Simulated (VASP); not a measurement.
Input of a VASP 6.6.1 run:

Contents of INCAR:

```
SYSTEM = TaBiO
ALGO     = Normal         ! electronic algorithm
EDIFF    = 1E-6           ! SCF threshold, eV
ENCUT    = 600            ! plane-wave cutoff, eV
GGA      = PE             ! functional
GGA_COMPAT= .FALSE.      
ISIF     = 2              ! what is computed and relaxed
ISMEAR   = 0              ! smearing method
LASPH    = .TRUE.         ! aspherical terms in the spheres
LCHARG   = .FALSE.        ! write CHGCAR
LREAL    = .FALSE.        ! projectors in reciprocal space
LWAVE    = .FALSE.        ! write WAVECAR
NBANDS   = 41             ! bands
NELM     = 120            ! most SCF steps
PREC     = Accurate       ! precision mode
SIGMA    = 0.15           ! smearing width, eV
```

File KPOINTS:

```
k-points
0
G
  3 3 3
  0 0 0
```

POSCAR

```
TaBiO
1.0
    2.5962820750      1.4989641565      4.8571082707
   -2.5962820750      1.4989641565      4.8571082707
    0.0000000000     -2.9979283082      4.8571082722
Ta Bi O
2 2 2
Direct
    0.7002419050      0.7002419050      0.7002419050
    0.2997580950      0.2997580950      0.2997580950
    0.0000000000      0.0000000000      0.0000000000
    0.5000000000      0.5000000000      0.5000000000
    0.1743322148      0.1743322148      0.1743322148
    0.8256677852      0.8256677852      0.8256677852
```

Potentials or basis: VASP PAW PBE potentials, release 64 (Ta_pv, Bi_d, O).

Launch:

```bash
$ cat potpaw_PBE.64/Ta_pv/POTCAR potpaw_PBE.64/Bi_d/POTCAR potpaw_PBE.64/O/POTCAR > POTCAR
$ mpirun -np 1 vasp_std > vasp.out
```

(1) Estimate the largest force.

(2) Estimate the band gap on the k mesh.

(3) Estimate the pressure.

Results:

(1) 0.234 eV/Å.

(2) zero (bands 32 and 33 overlap by 0.56 eV).

(3) 0.9 GPa.

Caveat: the k points lie up to 0.49 Å⁻¹ apart, too coarse for converged energies and pressures of a metal; spin-orbit coupling is left out, which moves the levels of the heavy elements.

Run time: the PBE single point behind this (6 atoms in its input) took 67 s of wall time on one MPI rank of Intel Xeon 8481C. The host was shared, so the time is rough.
